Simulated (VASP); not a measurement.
# CrHS2 (R-3m) in VASP: further runs

Runs on CrHS2. Level: r2SCAN. Tasks: single point.

Everything below comes from runs of VASP 6.6.1. Logs are shortened: lines on timing, memory, paths and dates and some standing lists are left out, and cuts for length are marked.

### Step 1. The cell of the first run

It takes space group R-3m (No. 166, trigonal). Conventional cell: a = 3.351 Å, b = 3.351 Å, c = 18.378 Å, α = 90.00°, β = 90.00°, γ = 120.00°. H (site symmetry -3m) has 6 S at 2.66 Å and 6 H at 3.35 Å and 6 Cr at 3.62 Å within 3.7 Å. Within 3.0 Å of Cr (site symmetry -3m) lie 6 S at 2.29 Å. Within 3.0 Å of S (site symmetry 3m) lie 3 Cr at 2.29 Å and 3 H at 2.66 Å.

### Step 2. Single point, r2SCAN, collinear spin

POSCAR reads:

```
CrHS2
1.0
    0.0000000000     -5.8046083700      0.0000000000
   -3.3512936300      0.0000000000      0.0000000000
    0.0000000000      1.9348664100     -6.1260568000
H Cr S
2 2 4
Direct
    0.0000000000      0.5000000000      0.5000000000
    0.5000000000      0.0000000000      0.5000000000
    0.0000000000      0.0000000000      0.0000000000
    0.5000000000      0.5000000000      0.0000000000
    0.7338000000      0.0000000000      0.2014000000
    0.2338000000      0.5000000000      0.2014000000
    0.7662000000      0.5000000000      0.7986000000
    0.2662000000      0.0000000000      0.7986000000
```

INCAR.step1 reads:

```
  PREC = Accurate
  ENCUT = 520
  ISMEAR = -5
  SIGMA = 0.0124
  LREAL = False
  LASPH = True
  NELM = 150
  ISPIN = 2
  MAGMOM = 0.68 0.68 2.71 2.71 -0.19 -0.19 -0.19 -0.19
  LMAXMIX = 4
  NBANDS = 39
  GGA = PE
  ALGO = Normal
  EDIFF = 1E-4
  LWAVE = True
  LCHARG = False
```

INCAR.step2 reads:

```
  PREC = Accurate
  ENCUT = 520
  EDIFF = 1E-7
  ISMEAR = -1
  SIGMA = 0.0124
  LREAL = False
  LASPH = True
  NELM = 150
  ALGO = Normal
  ISIF = 2
  LWAVE = False
  LCHARG = False
  ISPIN = 2
  MAGMOM = 0.68 0.68 2.71 2.71 -0.19 -0.19 -0.19 -0.19
  LORBIT = 11
  LMAXMIX = 4
  METAGGA = R2SCAN
  LMIXTAU = True
  NBANDS = 39
  ISTART = 1
```

KPOINTS reads:

```
Automatic mesh
0
Gamma
  3 5 3
```

Potentials or basis: VASP PAW PBE potentials, release 64 (H, Cr_pv, S).

Launch:

```
$ cat potpaw_PBE.64/H/POTCAR potpaw_PBE.64/Cr_pv/POTCAR potpaw_PBE.64/S/POTCAR > POTCAR
$ cp INCAR.step1 INCAR
$ mpirun -np 1 vasp_std > vasp.out
$ cp INCAR.step2 INCAR
$ mpirun -np 1 vasp_std > vasp.out
```

OUTCAR:

```text
PREC = Accurate
   ENCUT = 520
   EDIFF = 1E-7
   ISMEAR = -1
   LREAL = False
   LASPH = True
   NELM = 150
   ISIF = 2
   ISPIN = 2
   LORBIT = 11
   METAGGA = R2SCAN
   ISTART = 1

 ion  position               nearest neighbor table
   1  0.000  0.500  0.500-
   2  0.500  0.000  0.500-
   3  0.000  0.000  0.000-   5 2.29   8 2.29   7 2.29   6 2.29   6 2.29   7 2.29
   4  0.500  0.500  0.000-   6 2.29   7 2.29   5 2.29   8 2.29   5 2.29   8 2.29
   5  0.734  0.000  0.201-   3 2.29   4 2.29   4 2.29
   6  0.234  0.500  0.201-   4 2.29   3 2.29   3 2.29
   7  0.766  0.500  0.799-   4 2.29   3 2.29   3 2.29
   8  0.266  0.000  0.799-   3 2.29   4 2.29   4 2.29

  LATTYP: Found a simple monoclinic cell.
 ALAT       =     5.8046083700
 B/A-ratio  =     0.5773505147
 C/A-ratio  =     1.1067672678
 COS(beta)  =    -0.3011769666

  Lattice vectors:

 A1 = (   0.0000000000,  -5.8046083700,   0.0000000000)
 A2 = (  -3.3512936300,   0.0000000000,   0.0000000000)
 A3 = (   0.0000000000,   1.9348664100,  -6.1260568000)

Analysis of symmetry for initial positions (statically):
=====================================================================
 Subroutine PRICEL returns following result:

  LATTYP: Found a trigonal (rhomboedric) cell.
 ALAT       =     6.4243521085
 COS(alpha) =     0.8639381741
[... 12 lines left out ...]
 Subroutine GETGRP returns: Found  4 space group operations
 (whereof  4 operations were pure point group operations)
 out of a pool of  4 trial point group operations.

The static configuration has the point symmetry C_2h.

Analysis of symmetry for dynamics (positions and initial velocities):
=====================================================================
 Subroutine PRICEL returns following result:

  LATTYP: Found a trigonal (rhomboedric) cell.
 ALAT       =     6.4243521085
 COS(alpha) =     0.8639381741
[... 12 lines left out ...]
 Subroutine GETGRP returns: Found  4 space group operations
 (whereof  4 operations were pure point group operations)
 out of a pool of  4 trial point group operations.

The dynamic configuration has the point symmetry C_2h.

Analysis of structural, dynamic, and magnetic symmetry:
=====================================================================
 Subroutine PRICEL returns following result:

  LATTYP: Found a trigonal (rhomboedric) cell.
 ALAT       =     6.4243521085
 COS(alpha) =     0.8639381741
[... 12 lines left out ...]
 Subroutine GETGRP returns: Found  4 space group operations
 (whereof  4 operations were pure point group operations)
 out of a pool of  4 trial point group operations.

The overall configuration has the point symmetry C_2h.

 Subroutine INISYM returns: Found  4 space group operations
 (whereof  4 operations are pure point group operations),
 and found     2 'primitive' translations

----------------------------------------------------------------------------------------

                                     Primitive cell

  volume of cell :      59.5849

  direct lattice vectors                    reciprocal lattice vectors
     1.675646815 -0.967437775 -6.126056800     0.298392236 -0.172276911 -0.054412295
    -1.675646815 -0.967437775 -6.126056800    -0.298392236 -0.172276911 -0.054412295
     0.000000000  1.934866410 -6.126056800     0.000000000  0.344553822 -0.054412552

  length of vectors
     6.424352108  6.424352108  6.424350546     0.348823678  0.348823678  0.348823827

  position of ions in fractional coordinates (direct lattice)
     0.500000000  0.500000000  0.500000000
     0.000000000  0.000000000  0.000000000
     0.733800000  0.733800000  0.733800000
     0.266200000  0.266200000  0.266200000

  ion indices of the primitive-cell ions
   primitive index   ion index
                 1           1
                 2           3
                 3           6
                 4           7

[... 41 lines left out ...]
  0.333333  0.400000  0.333333      4.000000
 -0.333333  0.400000  0.333333      4.000000
   k-points           NKPTS =     15   k-points in BZ     NKDIM =     15   number of bands    NBANDS=     39
   number of dos      NEDOS =    301   number of ions     NIONS =      8
   total plane-waves  NPLWV =  64512
   dimension x,y,z NGX =    48 NGY =   28 NGZ =   48
   dimension x,y,z NGXF=    96 NGYF=   56 NGZF=   96
   ions per type =               2   2   4
   NGX,Y,Z   is equivalent  to a cutoff of  13.75, 13.89, 12.42 a.u.
   NGXF,Y,Z  is equivalent  to a cutoff of  27.49, 27.78, 24.84 a.u.
 SYSTEM =  unknown system
   PREC   = accura    normal or accurate (medium, high low for compatibility)
   ISTART =      1    job   : 0-new  1-cont  2-samecut
   ICHARG =      0    charge: 1-file 2-atom 10-const
   ISPIN  =      2    spin polarized calculation?
   LNONCOLLINEAR =      F non collinear calculations
   LSORBIT =      F    spin-orbit coupling
   LASPH  =      T    aspherical Exc in radial PAW
   ENCUT  =  520.0 eV  38.22 Ry    6.18 a.u.  10.79  6.23 11.95*2*pi/ulx,y,z
   NELM   =    150;   NELMIN=  2; NELMDL=  0     # of ELM steps
   EDIFF  = 0.1E-06   stopping-criterion for ELM
   LREAL  =      F    real-space projection
   EDIFFG = 0.1E-05   stopping-criterion for IOM
   NSW    =      0    number of steps for IOM
   IBRION =     -1    ionic relax: 0-MD 1-quasi-New 2-CG
   NFREE  =      0    steps in history (QN), initial steepest desc. (CG)
   ISIF   =      2    stress and relaxation
   ISYM   =      2    0-nonsym 1-usesym 2-fastsym
   POTIM  = 0.5000    time-step for ionic-motion
   TEBEG  =    0.0;   TEEND  =   0.0 temperature during run
   PSTRESS=    0.0 pullay stress
   NELECT =      50.0000    total number of electrons
   NUPDOWN=      -1.0000    fix difference up-down
   EMIN   =  10.00;   EMAX   =-10.00  energy-range for DOS
   EFERMI =   0.00;   METHOD = LEGACY
   ISMEAR =    -1;   SIGMA  =   0.01  broadening in eV -4-tet -1-fermi 0-gaus
   EFERMI_NEDOS =   21; number of points for ismear=-14 and -15
   IALGO  =     38    algorithm
   IMIX   =      4    mixing-type and parameters
     AMIX     =   0.40;   BMIX     =  1.00
     AMIX_MAG =   1.60;   BMIX_MAG =  1.00
  volume/ion in A,a.u.               =      14.90       100.52
  Fermi-wavevector in a.u.,A,eV,Ry     =   1.225583  2.316016 20.436678  1.502053
  Thomas-Fermi vector in A             =   2.360615
   LORBIT       =     11    0 simple, 1 ext, 2 COOP (PROOUT), +10 PAW based schemes
   METAGGA = R2SCAN    functional components
   LHFCALC =     F    Hartree Fock is set to
   AEXX    =    0.0000 exact exchange contribution
   IVDW    =     0    specifies the selected vdW correction
   LEPSILON=     F    determine dielectric tensor
   LRPA    =     F    only Hartree local field effects (RPA)
 spin polarized calculation
  energy-cutoff  :      520.00
  volume of cell :      119.17
 maximum number of plane-waves:      3235
 NGX is ok and might be reduce to    48
   NGX = 21   NGY = 13   NGZ = 23

 number of electron      49.9999982 magnetization       5.9999993

 Free energy of the ion-electron system (eV)
  ---------------------------------------------------
  ext. energy  EPLUGINS =         0.00000000
  ---------------------------------------------------
  free energy    TOTEN  =       -69.25076441 eV

  energy without entropy =      -69.24828829  energy(sigma->0) =      -69.24952635

 E-fermi :   4.5862     XC(G=0): -10.6303

 val. band max:        4.5729567819   @ k =   0.0000   0.2000   0.3333
 cond. band min:       4.5923083791   @ k =   0.3333   0.2000   0.3333
 fundamental gap:      0.0193515972
 Fermi energy:         4.5862179103

 spin component 1

 k-point     1 :       0.0000    0.0000    0.0000
  band No.  band energies     occupation
      1     -41.4118      1.00000
      2     -41.3653      1.00000
      3     -41.3599      1.00000
      4     -41.3579      1.00000
      5     -41.3565      1.00000
      6     -41.3455      1.00000
[... 589 lines left out ...]
     36       7.8083      0.00000
     37      11.4213      0.00000
 Fermi energy:         4.5862179103

 spin component 2

 k-point     1 :       0.0000    0.0000    0.0000
  band No.  band energies     occupation
      1     -37.8899      1.00000
      2     -37.8378      1.00000
      3     -37.8213      1.00000
      4     -37.8202      1.00000
      5     -37.8138      1.00000
      6     -37.7987      1.00000
[... 589 lines left out ...]
     36      11.2472      0.00000
     37      11.8468      0.00000
 [bands above 37 left out]

------------------------ aborting loop because EDIFF is reached ----------------------------------------

  FORCE on cell =-STRESS in cart. coord.  units (eV):
  Direction    XX          YY          ZZ          XY          YZ          ZX
  --------------------------------------------------------------------------------------
  -------------------------------------------------------------------------------------
  Total        5.6577452      5.1348008      5.3001523      0.0000000      0.1476463      0.0000000
  in kB       76.0654680     69.0347501     71.2578165      0.0000000      1.9850286      0.0000000
  external PRESSURE =      72.1193449 kB  Pullay stress =       0.0000000 kB

 VOLUME and BASIS-vectors are now :
 -----------------------------------------------------------------------------
  energy-cutoff  :      520.00
  volume of cell :      119.17
      direct lattice vectors                 reciprocal lattice vectors
     0.000000000 -5.804608370  0.000000000     0.000000000 -0.172276911 -0.054412295
    -3.351293630  0.000000000  0.000000000    -0.298392236  0.000000000  0.000000000
     0.000000000  1.934866410 -6.126056800     0.000000000  0.000000000 -0.163237141

 POSITION                                       TOTAL-FORCE (eV/Angst)
 -----------------------------------------------------------------------------------
     -1.67565      0.96743     -3.06303        -0.000000      0.000000      0.000000
      0.00000     -1.93487     -3.06303        -0.000000     -0.000000      0.000000
      0.00000      0.00000      0.00000        -0.000000      0.000000      0.000000
     -1.67565     -2.90230      0.00000         0.000000      0.000000      0.000000
      0.00000     -3.86974     -1.23379         0.000000      0.005432     -1.619802
     -1.67565     -0.96744     -1.23379        -0.000000      0.005432     -1.619802
     -1.67565     -2.90231     -4.89227        -0.000000     -0.005432      1.619802
      0.00000     -0.00000     -4.89227        -0.000000     -0.005432      1.619802
 -----------------------------------------------------------------------------------
    total drift:                                0.000000      0.000000     -0.000000

  FREE ENERGIE OF THE ION-ELECTRON SYSTEM (eV)
  ---------------------------------------------------
  free  energy   TOTEN  =       -69.2507644079 eV

  energy  without entropy=      -69.2482882929  energy(sigma->0) =      -69.24952635

 total charge

# of ion       s       p       d       tot
------------------------------------------
    1        0.351   0.002   0.000   0.354
    2        0.351   0.002   0.000   0.354
    3        0.536   6.372   4.160  11.068
    4        0.536   6.372   4.160  11.068
    5        1.350   2.399   0.000   3.748
    6        1.350   2.399   0.000   3.748
    7        1.350   2.399   0.000   3.748
    8        1.350   2.399   0.000   3.748
--------------------------------------------------
tot          7.173  22.343   8.320  37.836

 magnetization (x)

# of ion       s       p       d       tot
------------------------------------------
    1        0.297   0.001   0.000   0.298
    2        0.297   0.001   0.000   0.298
    3        0.131   0.038   2.624   2.793
    4        0.131   0.038   2.624   2.793
    5        0.001  -0.207   0.000  -0.206
    6        0.001  -0.207   0.000  -0.206
    7        0.001  -0.207   0.000  -0.206
    8        0.001  -0.207   0.000  -0.206
--------------------------------------------------
tot          0.859  -0.749   5.248   5.358
```

Run time: 4.2 min. Hardware: 1 thread of Intel Xeon 6975P-C (Granite Rapids), shared host; peak memory 0.36 GiB.

What came out:

```
Free energy                                           : -69.2508 eV
Pressure                                              : 7.2 GPa
Largest force                                         : 1.620 eV/Å
Band gap on the k mesh                                : zero (filled and empty bands overlap)
Net moment                                            : 6.00 μB per cell
Site moments                                          : H +0.30; Cr +2.79; S -0.21 μB
Valence electrons inside the program's atomic spheres : H 0.35; Cr 11.07; S 3.75
```

Forces in eV/Å, atoms in the order of the input:
```
H    0.000  0.000  0.000
H    0.000  0.000  0.000
Cr   0.000  0.000  0.000
Cr   0.000  0.000  0.000
S    0.000  0.005 -1.620
S    0.000  0.005 -1.620
S    0.000 -0.005  1.620
S    0.000 -0.005  1.620
```

Stress tensor (GPa, compression positive):
```
7.61 0.00 0.00
0.00 6.90 0.20
0.00 0.20 7.13
```

Caveat: the k points lie up to 0.38 Å⁻¹ apart, too coarse for converged energies and pressures of a metal; the PAW data sets were made with another functional, which shifts forces and pressure a little.

[end of part 1 of 2]

The gap in the log of VASP goes by the Fermi energy; the results here count the filled bands.